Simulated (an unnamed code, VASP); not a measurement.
## Pt in VASP and in the unnamed code

```
Pt
1.0
     0.00000    2.05579    2.00685
     2.05579    0.00000    2.00685
     2.05579    2.05579    0.00000
Pt
1
Direct
  0.00000 0.00000 0.00000
```

Change from the starting cell: strain +0.050 along x and y, +0.025 along z, atoms carried along.

Alike in both runs: task single point; functional r2SCAN; k mesh 20 × 20 × 20; occupations gaussian, width 0.15 eV; no spin polarisation.

```csv
,VASP,unnamed code
version,VASP 6.6.1,unnamed code
potentials or method,"VASP PAW PBE potentials, release 64 (Pt)","scalar-relativistic, plane waves, PAW"
plane-wave cutoff (eV),520,500
valence electrons in the cell,10,18
```

|  | VASP | unnamed code | unnamed code less VASP |
| --- | --- | --- | --- |
| gap on the k mesh at the Fermi level (eV) | none | none | - |
| pressure (GPa) | -20.7 | -21.0 | -0.31 |
| traceless stress, the component that is largest in VASP (GPa) | 0.72 | 0.70 | -0.017 |

VASP's potentials were made for PBE, not for r2SCAN. A gap of «none» marks a metal or a gap that the smearing closes. VASP's potentials hold 10 valence electrons a cell and the unnamed code's 18, so a difference there can come from the potentials and not from the codes.

Spin-orbit coupling is off throughout.

Run times:

|  | VASP | unnamed code |
| --- | --- | --- |
| wall time | not given | 16 s |
| run on | 1 core | 1 thread |
| processor | virtual AMD Turin | Intel Xeon Platinum 8259CL (Skylake/Cascade Lake) |
| launch command | `mpirun -np 1 vasp_std > vasp.out` | `dft run input.yaml --threads 1 --pin off --max-ram 2560MiB --backend cpu --events-out ev --progress --plain --runs-dir out` |

Each run was timed once on a shared host, so it is rough. A time includes anything else that the run computed. The unnamed code was a development build. These times show the scale of the cost.
